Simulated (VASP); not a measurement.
## Mg6HO6: single point with LDA

The system is Mg6HO6, a slab with vacuum.

```
CELL_PARAMETERS angstrom
6.03374 0.00000 0.00000
3.01687 5.22537 0.00000
0.00000 0.00000 18.15816
ATOMIC_POSITIONS crystal
Mg 0.00000 0.00000 0.05507
Mg 0.00000 0.50000 0.05507
Mg 0.50000 0.00000 0.05507
Mg 0.50000 0.50000 0.05507
Mg 0.66793 0.66741 0.19521
Mg 0.66589 0.16543 0.19672
Mg 0.16596 0.66547 0.19677
Mg 0.16799 0.16728 0.19521
Mg 0.33580 0.33496 0.33160
Mg 0.33454 0.83323 0.32667
Mg 0.83433 0.33322 0.32640
Mg 0.83593 0.83504 0.33158
O 0.33333 0.83333 0.12290
O 0.33333 0.33333 0.12290
O 0.83333 0.83333 0.12290
O 0.83333 0.33333 0.12290
O 0.99890 0.49808 0.25244
O 0.00181 0.00139 0.25100
O 0.50197 0.50129 0.25099
O 0.49880 0.99810 0.25252
O 0.67192 0.17110 0.37555
O 0.66761 0.66584 0.37752
O 0.16704 0.16626 0.37759
O 0.17195 0.67100 0.37556
H 0.15633 0.15633 0.43054
H 0.65941 0.65414 0.43049
```

| Quantity | Value |
| --- | --- |
| Program | VASP 6.6.1 |
| Task | single point |
| Functional | LDA |
| Potentials or basis | VASP PAW LDA potentials, release 64 (Mg, O, H) |
| Cutoff | 520 eV |
| k mesh | 2 × 2 × 1 |
| Occupations | gaussian, width 0.02 eV |
| Spin | no spin polarisation |

```
Largest force          : 1.737 eV/Å
Band gap on the k mesh : zero (bands 49 and 50 overlap by 0.04 eV)
```

Forces in eV/Å, atoms in the order of the input:
```
Mg  -0.031 -0.019  1.736
Mg   0.030  0.017  1.665
Mg   0.030  0.017  1.663
Mg  -0.031 -0.018  1.736
Mg  -0.002 -0.003 -0.034
Mg   0.003  0.002 -0.029
Mg   0.005  0.001 -0.031
Mg  -0.003  0.000 -0.033
Mg  -0.032 -0.019 -0.066
Mg   0.007  0.008 -0.050
Mg   0.010  0.001 -0.046
Mg  -0.033 -0.020 -0.070
O    0.018  0.008 -1.691
O   -0.008 -0.010 -1.540
O   -0.010 -0.007 -1.539
O    0.018  0.007 -1.695
O   -0.011 -0.004  0.031
O   -0.006 -0.006  0.032
O   -0.008 -0.003  0.032
O   -0.009 -0.004  0.031
O    0.021  0.015 -0.012
O    0.033  0.022 -0.202
O    0.031  0.018 -0.208
O    0.019  0.013 -0.011
H   -0.017 -0.013  0.162
H   -0.025 -0.003  0.167
```

Levels at points of the mesh, in eV from the Fermi level:
| k point | band 47 | band 48 | band 49 | band 50 | band 51 | band 52 | band 53 | band 54 |
| --- | --- | --- | --- | --- | --- | --- | --- | --- |
| (0.00, 0.00, 0.00) | -0.14 | -0.05 | 0.04 | 2.34 | 2.34 | 2.34 | 3.36 | 3.36 |
| (0.50, 0.00, 0.00) | -0.15 | -0.15 | -0.01 | -0.01 | 1.77 | 1.77 | 5.12 | 5.12 |
| (0.50, 0.50, 0.00) | -0.10 | -0.02 | -0.02 | 0.00 | 1.77 | 1.77 | 5.12 | 5.13 |
| (0.00, 0.50, 0.00) | -0.15 | -0.15 | -0.01 | 0.00 | 1.77 | 1.77 | 5.12 | 5.12 |

It took 5.3 min on 1 thread of Intel(R) Xeon(R) 6975P-C (Granite Rapids), with other jobs on the host, peak memory 0.53 GiB.

Caveat: the k points lie up to 0.60 Å⁻¹ apart; there is no dipole correction, which matters where the two faces differ.
